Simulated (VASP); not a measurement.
# HfSi3W (I-4m2) in VASP: further runs

Runs on HfSi3W. Level: PBE. Tasks: single point.

All numbers are computed with VASP 6.6.1; they aren't measurements. Logs are shortened: lines on timing, memory, paths and dates and some standing lists are left out, and cuts for length are marked.

## (1) The cell of the first run

Symmetry: I-4m2, No. 119, tetragonal system. Conventional cell: a = 3.682 Å, b = 3.682 Å, c = 11.475 Å, α = 90.00°, β = 90.00°, γ = 90.00°. Within 3.8 Å of Hf (site symmetry -4m2) lie 12 Si at 2.85 to 3.41 Å and 4 W at 3.41 Å and 4 Hf at 3.68 Å. Si (site symmetry 2mm) has 3 Si at 2.30 to 2.52 Å and 2 W at 2.52 Å and 4 Hf at 2.85 Å within 3.0 Å. Si (site symmetry -4m2) has 4 Si at 2.52 Å and 4 W at 2.60 Å and 4 Hf at 3.41 Å within 3.5 Å. W (site symmetry -4m2) has 8 Si at 2.52 to 2.60 Å and 4 Hf at 3.41 Å within 3.5 Å.

The cell was generated, and may not be a known phase.

## (2) Single point, PBE

Contents of INCAR:

```
ALGO = Normal
EDIFF = 1E-6
ENCUT = 500
GGA = PE
GGA_COMPAT = False
ISIF = 2
ISMEAR = 0
LASPH = True
LCHARG = False
LREAL = False
LWAVE = False
NBANDS = 26
NELM = 120
PREC = Accurate
SIGMA = 0.2
```

Contents of KPOINTS:

```
k-points
0
Gamma
  6 6 6
```

Contents of POSCAR:

```
HfSi3W
1.0
   -1.8409395890      1.8409395890      5.7376268985
    1.8409395890     -1.8409395890      5.7376268985
    1.8409395890      1.8409395890     -5.7376268985
Hf Si W
1 3 1
Direct
    0.0000000000      0.0000000000      0.0000000000
    0.6003731757      0.6003731757      0.0000000000
    0.3996268243      0.3996268243      0.0000000000
    0.7500000000      0.2500000000      0.5000000000
    0.2500000000      0.7500000000      0.5000000000
```

Potentials or basis: VASP PAW PBE potentials, release 64 (Hf_pv, Si, W_sv).

Started as:

```
$ cat potpaw_PBE.64/Hf_pv/POTCAR potpaw_PBE.64/Si/POTCAR potpaw_PBE.64/W_sv/POTCAR > POTCAR
$ mpirun -np 1 vasp_std > vasp.out
```

OUTCAR:

```text
EDIFF = 1E-6
   ENCUT = 500
   GGA = PE
   ISIF = 2
   ISMEAR = 0
   LASPH = True
   LREAL = False
   NELM = 120
   PREC = Accurate

 ion  position               nearest neighbor table
   1  0.000  0.000  0.000-   2 2.85   2 2.85   2 2.85   3 2.85   2 2.85   3 2.85   3 2.85   3 2.85
                             5 3.41   4 3.41   5 3.41   4 3.41   4 3.41   4 3.41   5 3.41   5 3.41
   2  0.600  0.600  0.000-   3 2.30   4 2.52   5 2.52   4 2.52   5 2.52   1 2.85   1 2.85   1 2.85
                             1 2.85
   3  0.400  0.400  0.000-   2 2.30   4 2.52   5 2.52   5 2.52   4 2.52   1 2.85   1 2.85   1 2.85
                             1 2.85
   4  0.750  0.250  0.500-   3 2.52   2 2.52   3 2.52   2 2.52   5 2.60   5 2.60   5 2.60   5 2.60
                             1 3.41   1 3.41   1 3.41   1 3.41
   5  0.250  0.750  0.500-   3 2.52   2 2.52   3 2.52   2 2.52   4 2.60   4 2.60   4 2.60   4 2.60
                             1 3.41   1 3.41   1 3.41   1 3.41

  LATTYP: Found a body centered tetragonal cell.
 ALAT       =     3.6818791780
 C/A-ratio  =     3.1166839655

  Lattice vectors:

 A1 = (  -1.8409395890,   1.8409395890,   5.7376268985)
 A2 = (   1.8409395890,  -1.8409395890,   5.7376268985)
 A3 = (   1.8409395890,   1.8409395890,  -5.7376268985)

Analysis of symmetry for initial positions (statically):
=====================================================================
 Subroutine PRICEL returns:
 Original cell was already a primitive cell.

 Routine SETGRP: Setting up the symmetry group for a
 body centered tetragonal supercell.

 Subroutine GETGRP returns: Found  8 space group operations
 (whereof  8 operations were pure point group operations)
 out of a pool of 16 trial point group operations.

The static configuration has the point symmetry D_2d.

Analysis of symmetry for dynamics (positions and initial velocities):
=====================================================================
 Subroutine PRICEL returns:
 Original cell was already a primitive cell.

 Routine SETGRP: Setting up the symmetry group for a
 body centered tetragonal supercell.

 Subroutine GETGRP returns: Found  8 space group operations
 (whereof  8 operations were pure point group operations)
 out of a pool of 16 trial point group operations.

The dynamic configuration has the point symmetry D_2d.

 Subroutine INISYM returns: Found  8 space group operations
[... 96 lines left out ...]
   ICHARG =      2    charge: 1-file 2-atom 10-const
   ISPIN  =      1    spin polarized calculation?
   LNONCOLLINEAR =      F non collinear calculations
   LSORBIT =      F    spin-orbit coupling
   LASPH  =      T    aspherical Exc in radial PAW
   ENCUT  =  500.0 eV  36.75 Ry    6.06 a.u.  11.49 11.49 11.49*2*pi/ulx,y,z
   NELM   =    120;   NELMIN=  2; NELMDL= -5     # of ELM steps
   EDIFF  = 0.1E-05   stopping-criterion for ELM
   LREAL  =      F    real-space projection
   EDIFFG = 0.1E-04   stopping-criterion for IOM
   NSW    =      0    number of steps for IOM
   IBRION =     -1    ionic relax: 0-MD 1-quasi-New 2-CG
   NFREE  =      0    steps in history (QN), initial steepest desc. (CG)
   ISIF   =      2    stress and relaxation
   ISYM   =      2    0-nonsym 1-usesym 2-fastsym
   POTIM  = 0.5000    time-step for ionic-motion
   TEBEG  =    0.0;   TEEND  =   0.0 temperature during run
   PSTRESS=    0.0 pullay stress
   NELECT =      36.0000    total number of electrons
   NUPDOWN=      -1.0000    fix difference up-down
   EMIN   =  10.00;   EMAX   =-10.00  energy-range for DOS
   EFERMI =   0.00;   METHOD = LEGACY
   ISMEAR =     0;   SIGMA  =   0.20  broadening in eV -4-tet -1-fermi 0-gaus
   EFERMI_NEDOS =   21; number of points for ismear=-14 and -15
   IALGO  =     38    algorithm
   IMIX   =      4    mixing-type and parameters
     AMIX     =   0.40;   BMIX     =  1.00
     AMIX_MAG =   1.60;   BMIX_MAG =  1.00
  volume/ion in A,a.u.               =      15.56       104.98
  Fermi-wavevector in a.u.,A,eV,Ry     =   1.266345  2.393044 21.818689  1.603628
  Thomas-Fermi vector in A             =   2.399550
   LORBIT       =      0    0 simple, 1 ext, 2 COOP (PROOUT), +10 PAW based schemes
   GGA     = PE    functional components
   LHFCALC =     F    Hartree Fock is set to
   AEXX    =    0.0000 exact exchange contribution
   IVDW    =     0    specifies the selected vdW correction
   LEPSILON=     F    determine dielectric tensor
   LRPA    =     F    only Hartree local field effects (RPA)
 non-spin polarized calculation
 Gauss-broadening in eV      SIGMA  =   0.20
  energy-cutoff  :      500.00
  volume of cell :       77.78
 maximum number of plane-waves:      1997
 NGX is ok and might be reduce to    48

 number of electron      35.9999999 magnetization

 Free energy of the ion-electron system (eV)
  ---------------------------------------------------
  ext. energy  EPLUGINS =         0.00000000
  ---------------------------------------------------
  free energy    TOTEN  =       -40.08450567 eV

  energy without entropy =      -40.01785156  energy(sigma->0) =      -40.05117862

 E-fermi :   9.8344     XC(G=0): -11.8532

 val. band max:        9.7577902424   @ k =   0.3333   0.1667   0.1667
 cond. band min:       9.8370043724   @ k =   0.5000   0.5000   0.3333
 fundamental gap:      0.0792141300
 Fermi energy:         9.8343659770

 k-point     1 :       0.0000    0.0000    0.0000
  band No.  band energies     occupation
      1     -64.2160      2.00000
      2     -28.5355      2.00000
      3     -28.5355      2.00000
      4     -28.5008      2.00000
      5     -21.6254      2.00000
      6     -21.5202      2.00000
[... 685 lines left out ...]
     25      13.3580      0.00000
     26      13.4250      0.00000

 [... further k-points ...]
[... 5 lines left out ...]
  --------------------------------------------------------------------------------------
  -------------------------------------------------------------------------------------
  Total       -0.1232578     -0.1232578     -0.1366218      0.0000000      0.0000000      0.0000000
  in kB       -2.5389478     -2.5389478     -2.8142275      0.0000000      0.0000000      0.0000000
  external PRESSURE =      -2.6307077 kB  Pullay stress =       0.0000000 kB

 VOLUME and BASIS-vectors are now :
 -----------------------------------------------------------------------------
  energy-cutoff  :      500.00
  volume of cell :       77.78
      direct lattice vectors                 reciprocal lattice vectors
    -1.840939589  1.840939589  5.737626899     0.000000000  0.271600439  0.087144042
     1.840939589 -1.840939589  5.737626899     0.271600439  0.000000000  0.087144042
     1.840939589  1.840939589 -5.737626899     0.271600439  0.271600439  0.000000000

 POSITION                                       TOTAL-FORCE (eV/Angst)
 -----------------------------------------------------------------------------------
      0.00000      0.00000      0.00000         0.000000      0.000000      0.000000
      0.00000      0.00000      6.88943         0.000000      0.000000     -0.040840
      0.00000      0.00000      4.58582        -0.000000     -0.000000      0.040840
     -0.00000      1.84094      2.86881         0.000000      0.000000      0.000000
      1.84094     -0.00000      2.86881         0.000000      0.000000      0.000000
 -----------------------------------------------------------------------------------
    total drift:                                0.000000     -0.000000      0.000000

  FREE ENERGIE OF THE ION-ELECTRON SYSTEM (eV)
  ---------------------------------------------------
  free  energy   TOTEN  =       -40.0845056711 eV

  energy  without entropy=      -40.0178515618  energy(sigma->0) =      -40.05117862
```

OSZICAR:

```text
N       E                     dE             d eps       ncg     rms          rms(c)
DAV:   1     0.208819999806E+03    0.20882E+03   -0.18534E+04  1744   0.130E+03
DAV:   2    -0.318463978215E+02   -0.24067E+03   -0.23313E+03  1760   0.339E+02
DAV:   3    -0.420276016004E+02   -0.10181E+02   -0.99422E+01  2052   0.591E+01
DAV:   4    -0.421801784799E+02   -0.15258E+00   -0.15210E+00  1920   0.755E+00
DAV:   5    -0.421821355383E+02   -0.19571E-02   -0.19552E-02  2070   0.909E-01    0.439E+01
DAV:   6    -0.402998427252E+02    0.18823E+01   -0.71378E+00  1930   0.131E+01    0.249E+01
DAV:   7    -0.405956617172E+02   -0.29582E+00   -0.50790E+00  2058   0.855E+00    0.133E+01
DAV:   8    -0.401174521226E+02    0.47821E+00   -0.34504E+00  1966   0.772E+00    0.390E+00
DAV:   9    -0.400854289298E+02    0.32023E-01   -0.22925E-01  1896   0.209E+00    0.144E+00
DAV:  10    -0.400845404340E+02    0.88850E-03   -0.13076E-02  1958   0.509E-01    0.731E-01
DAV:  11    -0.400845803967E+02   -0.39963E-04   -0.12510E-03  1934   0.147E-01    0.117E-01
DAV:  12    -0.400845146148E+02    0.65782E-04   -0.51493E-04  1912   0.985E-02    0.738E-02
DAV:  13    -0.400845062782E+02    0.83367E-05   -0.36948E-05  1894   0.297E-02    0.262E-02
DAV:  14    -0.400845056711E+02    0.60705E-06   -0.18456E-06  1238   0.786E-03
   1 F= -.40084506E+02 E0= -.40051179E+02  d E =-.666541E-01
```

Wall time 2.1 min (1 thread of Intel Xeon 8481C, shared host); peak memory 0.35 GiB.

What came out:

| Quantity | Value |
| --- | --- |
| Free energy | -40.0845 eV |
| Pressure | -0.3 GPa |
| Largest force | 0.041 eV/Å |
| Band gap on the k mesh | zero (bands 18 and 19 overlap by 1.12 eV) |

Forces on the atoms (eV/Å):
```
Hf   0.000  0.000  0.000
Si   0.000  0.000 -0.041
Si   0.000  0.000  0.041
Si   0.000  0.000  0.000
W    0.000  0.000  0.000
```

Caveat: spin-orbit coupling is left out, which moves the levels of the heavy elements.

## (3) Single point, PBE

Contents of INCAR:

```
PREC = Accurate
ENCUT = 500
EDIFF = 1E-6
ISMEAR = 0
SIGMA = 0.1
LREAL = False
LASPH = True
NELM = 120
ALGO = Normal
ISIF = 2
LWAVE = False
LCHARG = False
GGA = PE
NBANDS = 26
GGA_COMPAT = False
```

Contents of KPOINTS:

```
regular mesh
0
Gamma
  6 6 6
```

POSCAR is that of step 2.

Potentials or basis: VASP PAW PBE potentials, release 64 (Hf_pv, Si, W_sv).

Started as:

```
$ cat potpaw_PBE.64/Hf_pv/POTCAR potpaw_PBE.64/Si/POTCAR potpaw_PBE.64/W_sv/POTCAR > POTCAR
$ mpirun -np 1 vasp_std > vasp.out
```

Run time: 3.4 min. Hardware: 1 thread of Intel Xeon (Emerald Rapids), shared host; peak memory 0.36 GiB.

The run converged. Its results:

* Free energy: -40.0595 eV
* Pressure: -0.3 GPa
* Largest force: 0.004 eV/Å
* Band gap on the k mesh: zero (bands 18 and 19 overlap by 1.13 eV)

Forces in eV/Å, atoms in the order of the input:
```
Hf   0.000  0.000  0.000
Si   0.000  0.000 -0.004
Si   0.000  0.000  0.004
Si   0.000  0.000  0.000
W    0.000  0.000  0.000
```

Levels at points of the mesh, in eV from the Fermi level:
| k point | band 16 | band 17 | band 18 | band 19 | band 20 | band 21 |
| --- | --- | --- | --- | --- | --- | --- |
| (0.00, 0.00, 0.00) | -2.48 | -2.31 | -1.38 | 0.90 | 1.42 | 1.48 |
| (0.50, 0.00, 0.00) | -2.02 | -1.18 | 0.03 | 0.45 | 0.51 | 0.67 |
| (0.50, 0.50, 0.00) | -3.33 | -2.13 | -0.30 | 0.56 | 1.43 | 2.18 |
| (0.50, 0.50, 0.50) | -2.75 | -2.23 | -1.29 | 1.22 | 1.44 | 1.44 |

Caveat: spin-orbit coupling is left out, which moves the levels of the heavy elements.

The gap in the log of VASP goes by the Fermi energy; the results here count the filled bands.